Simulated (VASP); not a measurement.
# BiN (Pmm2) in VASP: single point with PBE

Aim: the single point of BiN with PBE.

Everything below comes from runs of VASP 6.6.1. Logs are shortened: lines on timing, memory, paths and dates and some standing lists are left out, and cuts for length are marked.

**1. The cell of the first run**

Symmetry: Pmm2, No. 25, orthorhombic system. The conventional cell has a = 3.469 Å, b = 3.847 Å, c = 3.413 Å, α = 90.00°, β = 90.00°, γ = 90.00°. Bi (site symmetry mm2) has 4 N at 2.26 to 2.62 Å within 3.0 Å. N (site symmetry mm2) has 4 Bi at 2.26 to 2.62 Å within 3.0 Å.

The cell was built from a structure type or drawn by symmetry, and may not be a known phase.

**2. Single point, PBE**

INCAR reads:

```
ALGO = Normal ; EDIFF = 1E-6
ENCUT = 600 ; GGA = PE
GGA_COMPAT = False ; ISIF = 2
ISMEAR = 0 ; LASPH = True
LCHARG = False ; LREAL = False
LWAVE = False ; NBANDS = 17
NELM = 120 ; PREC = Accurate
SIGMA = 0.15
```

KPOINTS reads:

```
k-points
0
Gamma
  5 4 3
```

POSCAR reads:

```
BiN
1.0
    3.8474052571      0.0000000000      0.0000000000
    0.0000000000      3.4685827964      0.0000000000
    0.0000000000      0.0000000000      3.4133790990
Bi N
1 1
Direct
    0.5000000000      0.0000000000      0.1828379439
    0.5000000000      0.5000000000      0.7577723261
```

Potentials or basis: VASP PAW PBE potentials, release 64 (Bi_d, N).

Command:

```sh
> cat potpaw_PBE.64/Bi_d/POTCAR potpaw_PBE.64/N/POTCAR > POTCAR
> mpirun -np 1 vasp_std > vasp.out
```

OUTCAR:

```text
EDIFF = 1E-6
   ENCUT = 600
   GGA = PE
   ISIF = 2
   ISMEAR = 0
   LASPH = True
   LREAL = False
   NELM = 120
   PREC = Accurate

 ion  position               nearest neighbor table
   1  0.500  0.000  0.183-   2 2.26   2 2.26   2 2.62   2 2.62
   2  0.500  0.500  0.758-   1 2.26   1 2.26   1 2.62   1 2.62

  LATTYP: Found a simple orthorhombic cell.
 ALAT       =     3.4133790990
 B/A-ratio  =     1.0161727414
 C/A-ratio  =     1.1271543961

  Lattice vectors:

 A1 = (   0.0000000000,   0.0000000000,  -3.4133790990)
 A2 = (   0.0000000000,   3.4685827964,   0.0000000000)
 A3 = (   3.8474052571,   0.0000000000,   0.0000000000)

Analysis of symmetry for initial positions (statically):
=====================================================================
 Subroutine PRICEL returns:
 Original cell was already a primitive cell.

 Routine SETGRP: Setting up the symmetry group for a
 simple orthorhombic supercell.

 Subroutine GETGRP returns: Found  4 space group operations
 (whereof  4 operations were pure point group operations)
 out of a pool of  8 trial point group operations.

The static configuration has the point symmetry C_2v.

Analysis of symmetry for dynamics (positions and initial velocities):
=====================================================================
 Subroutine PRICEL returns:
 Original cell was already a primitive cell.

 Routine SETGRP: Setting up the symmetry group for a
 simple orthorhombic supercell.

 Subroutine GETGRP returns: Found  4 space group operations
 (whereof  4 operations were pure point group operations)
 out of a pool of  8 trial point group operations.

The dynamic configuration has the point symmetry C_2v.

 Subroutine INISYM returns: Found  4 space group operations
 (whereof  4 operations are pure point group operations),
 and found     1 'primitive' translations

----------------------------------------------------------------------------------------

                                     Primitive cell

  volume of cell :      45.5517

  direct lattice vectors                    reciprocal lattice vectors
     3.847405257  0.000000000  0.000000000     0.259915432  0.000000000  0.000000000
     0.000000000  3.468582796  0.000000000     0.000000000  0.288302185  0.000000000
     0.000000000  0.000000000  3.413379099     0.000000000  0.000000000  0.292964822

  length of vectors
     3.847405257  3.468582796  3.413379099     0.259915432  0.288302185  0.292964822

  position of ions in fractional coordinates (direct lattice)
     0.500000000  0.000000000  0.182837944
     0.500000000  0.500000000  0.757772326

  ion indices of the primitive-cell ions
   primitive index   ion index
                 1           1
                 2           2

----------------------------------------------------------------------------------------

 KPOINTS: k-points

Automatic generation of k-mesh.
 Grid dimensions read from file:
 generate k-points for:    5    4    3

 Generating k-lattice:

  Cartesian coordinates                     Fractional coordinates (reciprocal lattice)
     0.051983086  0.000000000  0.000000000     0.200000000  0.000000000  0.000000000
     0.000000000  0.072075546  0.000000000     0.000000000  0.250000000  0.000000000
     0.000000000  0.000000000  0.097654941     0.000000000  0.000000000  0.333333333

  Length of vectors
     0.051983086  0.072075546  0.097654941

  Shift w.r.t. Gamma in fractional coordinates (k-lattice)
     0.000000000  0.000000000  0.000000000

 Subroutine IBZKPT returns following result:
 ===========================================

 Found     18 irreducible k-points:

 Following reciprocal coordinates:
            Coordinates               Weight
  0.000000  0.000000  0.000000      1.000000
  0.200000  0.000000  0.000000      2.000000
  0.400000  0.000000  0.000000      2.000000
  0.000000  0.250000  0.000000      2.000000
  0.200000  0.250000  0.000000      4.000000
  0.400000  0.250000  0.000000      4.000000
[... 10 lines left out ...]
  0.200000  0.500000  0.333333      4.000000
  0.400000  0.500000  0.333333      4.000000
   k-points           NKPTS =     18   k-points in BZ     NKDIM =     18   number of bands    NBANDS=     17
   number of dos      NEDOS =    301   number of ions     NIONS =      2
   total plane-waves  NPLWV =  25088
   dimension x,y,z NGX =    32 NGY =   28 NGZ =   28
   dimension x,y,z NGXF=    64 NGYF=   56 NGZF=   56
   ions per type =               1   1
   NGX,Y,Z   is equivalent  to a cutoff of  13.83, 13.42, 13.64 a.u.
   NGXF,Y,Z  is equivalent  to a cutoff of  27.65, 26.84, 27.27 a.u.
 SYSTEM =  unknown system
   PREC   = accura    normal or accurate (medium, high low for compatibility)
   ISTART =      0    job   : 0-new  1-cont  2-samecut
   ICHARG =      2    charge: 1-file 2-atom 10-const
   ISPIN  =      1    spin polarized calculation?
   LNONCOLLINEAR =      F non collinear calculations
   LSORBIT =      F    spin-orbit coupling
   LASPH  =      T    aspherical Exc in radial PAW
   ENCUT  =  600.0 eV  44.10 Ry    6.64 a.u.   7.68  6.93  6.82*2*pi/ulx,y,z
   NELM   =    120;   NELMIN=  2; NELMDL= -5     # of ELM steps
   EDIFF  = 0.1E-05   stopping-criterion for ELM
   LREAL  =      F    real-space projection
   EDIFFG = 0.1E-04   stopping-criterion for IOM
   NSW    =      0    number of steps for IOM
   IBRION =     -1    ionic relax: 0-MD 1-quasi-New 2-CG
   NFREE  =      0    steps in history (QN), initial steepest desc. (CG)
   ISIF   =      2    stress and relaxation
   ISYM   =      2    0-nonsym 1-usesym 2-fastsym
   POTIM  = 0.5000    time-step for ionic-motion
   TEBEG  =    0.0;   TEEND  =   0.0 temperature during run
   PSTRESS=    0.0 pullay stress
   NELECT =      20.0000    total number of electrons
   NUPDOWN=      -1.0000    fix difference up-down
   EMIN   =  10.00;   EMAX   =-10.00  energy-range for DOS
   EFERMI =   0.00;   METHOD = LEGACY
   ISMEAR =     0;   SIGMA  =   0.15  broadening in eV -4-tet -1-fermi 0-gaus
   EFERMI_NEDOS =   21; number of points for ismear=-14 and -15
   IALGO  =     38    algorithm
   IMIX   =      4    mixing-type and parameters
     AMIX     =   0.40;   BMIX     =  1.00
     AMIX_MAG =   1.60;   BMIX_MAG =  1.00
  volume/ion in A,a.u.               =      22.78       153.70
  Fermi-wavevector in a.u.,A,eV,Ry     =   1.244276  2.351340 21.064843  1.548222
  Thomas-Fermi vector in A             =   2.378550
   LORBIT       =      0    0 simple, 1 ext, 2 COOP (PROOUT), +10 PAW based schemes
   GGA     = PE    functional components
   LHFCALC =     F    Hartree Fock is set to
   AEXX    =    0.0000 exact exchange contribution
   IVDW    =     0    specifies the selected vdW correction
   LEPSILON=     F    determine dielectric tensor
   LRPA    =     F    only Hartree local field effects (RPA)
 non-spin polarized calculation
 Gauss-broadening in eV      SIGMA  =   0.15
  energy-cutoff  :      600.00
  volume of cell :       45.55
 maximum number of plane-waves:      1534
 NGX is ok and might be reduce to    32
   NGX = 15   NGY = 13   NGZ = 13

 number of electron      20.0000002 magnetization

 Free energy of the ion-electron system (eV)
  ---------------------------------------------------
  ext. energy  EPLUGINS =         0.00000000
  ---------------------------------------------------
  free energy    TOTEN  =        -9.97776200 eV

  energy without entropy =       -9.97046339  energy(sigma->0) =       -9.97411269

 E-fermi :   4.8298     XC(G=0):  -9.4623

 val. band max:        4.7831486750   @ k =   0.4000   0.0000   0.3333
 cond. band min:       4.9326821600   @ k =   0.2000   0.5000   0.0000
 fundamental gap:      0.1495334850
 Fermi energy:         4.8298436994

 k-point     1 :       0.0000    0.0000    0.0000
  band No.  band energies     occupation
      1     -17.8349      2.00000
      2     -17.6526      2.00000
      3     -17.6219      2.00000
      4     -17.5920      2.00000
      5     -17.4570      2.00000
      6     -10.2536      2.00000
[... 9 lines left out ...]
     16      18.0852      0.00000
     17      19.7473      0.00000

 k-point     2 :       0.2000    0.0000    0.0000
  band No.  band energies     occupation
      1     -17.8183      2.00000
      2     -17.6519      2.00000
      3     -17.6262      2.00000
      4     -17.5964      2.00000
      5     -17.4567      2.00000
      6     -10.1594      2.00000
[... 9 lines left out ...]
     16      18.0735      0.00000
     17      18.3733      0.00000

 k-point     3 :       0.4000    0.0000    0.0000
  band No.  band energies     occupation
      1     -17.7916      2.00000
      2     -17.6507      2.00000
      3     -17.6331      2.00000
      4     -17.6035      2.00000
      5     -17.4562      2.00000
      6      -9.9971      2.00000
[... 9 lines left out ...]
     16      16.2202      0.00000
     17      16.3524      0.00000

 k-point     4 :       0.0000    0.2500    0.0000
  band No.  band energies     occupation
      1     -17.8051      2.00000
      2     -17.6200      2.00000
      3     -17.6166      2.00000
      4     -17.5841      2.00000
      5     -17.5009      2.00000
      6      -9.6060      2.00000
[... 9 lines left out ...]
     16      16.4278      0.00000
     17      18.4472      0.00000
[... 223 lines left out ...]
      1     -17.7097      2.00000
      2     -17.6719      2.00000
      3     -17.6571      2.00000
      4     -17.6355      2.00000
      5     -17.4186      2.00000
      6      -7.5544      2.00000
[... 9 lines left out ...]
     16      16.5267      0.00000
     17      16.9108      0.00000

 k-point    17 :       0.2000    0.5000    0.3333
  band No.  band energies     occupation
      1     -17.6909      2.00000
      2     -17.6710      2.00000
      3     -17.6625      2.00000
      4     -17.6412      2.00000
      5     -17.4180      2.00000
      6      -7.5232      2.00000
[... 9 lines left out ...]
     16      15.7806      0.00000
     17      16.8182      0.00000

 k-point    18 :       0.4000    0.5000    0.3333
  band No.  band energies     occupation
      1     -17.6710      2.00000
      2     -17.6695      2.00000
      3     -17.6604      2.00000
      4     -17.6503      2.00000
      5     -17.4168      2.00000
      6      -7.4719      2.00000
[... 9 lines left out ...]
     16      16.8565      0.00000
     17      21.2352      0.00000

------------------------ aborting loop because EDIFF is reached ----------------------------------------

  FORCE on cell =-STRESS in cart. coord.  units (eV):
  Direction    XX          YY          ZZ          XY          YZ          ZX
  --------------------------------------------------------------------------------------
  -------------------------------------------------------------------------------------
  Total       -0.0016269      0.0449055     -0.1347730      0.0000000      0.0000000      0.0000000
  in kB       -0.0572219      1.5794493     -4.7403331      0.0000000      0.0000000      0.0000000
  external PRESSURE =      -1.0727019 kB  Pullay stress =       0.0000000 kB

 VOLUME and BASIS-vectors are now :
 -----------------------------------------------------------------------------
  energy-cutoff  :      600.00
  volume of cell :       45.55
      direct lattice vectors                 reciprocal lattice vectors
     3.847405257  0.000000000  0.000000000     0.259915432  0.000000000  0.000000000
     0.000000000  3.468582796  0.000000000     0.000000000  0.288302185  0.000000000
     0.000000000  0.000000000  3.413379099     0.000000000  0.000000000  0.292964822

 POSITION                                       TOTAL-FORCE (eV/Angst)
 -----------------------------------------------------------------------------------
      1.92370      0.00000      0.62410         0.000000      0.000000     -0.017530
      1.92370      1.73429      2.58656         0.000000      0.000000      0.017530
 -----------------------------------------------------------------------------------
    total drift:                                0.000000     -0.000000      0.001061

  FREE ENERGIE OF THE ION-ELECTRON SYSTEM (eV)
  ---------------------------------------------------
  free  energy   TOTEN  =        -9.9777620017 eV

  energy  without entropy=       -9.9704633854  energy(sigma->0) =       -9.97411269
```

Wall time 20 s (1 thread of Intel Xeon Platinum 8375C at 2.90GHz (Ice Lake), shared host); peak memory 0.16 GiB.

Results:

| Property | Result |
| --- | --- |
| Free energy | -9.9778 eV |
| Pressure | -0.1 GPa |
| Largest force | 0.018 eV/Å |
| Band gap on the k mesh | zero (bands 10 and 11 overlap by 1.27 eV) |

Forces in eV/Å, atoms in the order of the input:
```
Bi   0.000  0.000 -0.018
N    0.000  0.000  0.018
```

Caveat: the k points lie up to 0.61 Å⁻¹ apart, too coarse for converged energies and pressures of a metal; spin-orbit coupling is left out, which moves the levels of the heavy elements; this functional lacks dispersion, which binds the layers, so the pressure and a relaxed spacing across them are unreliable.
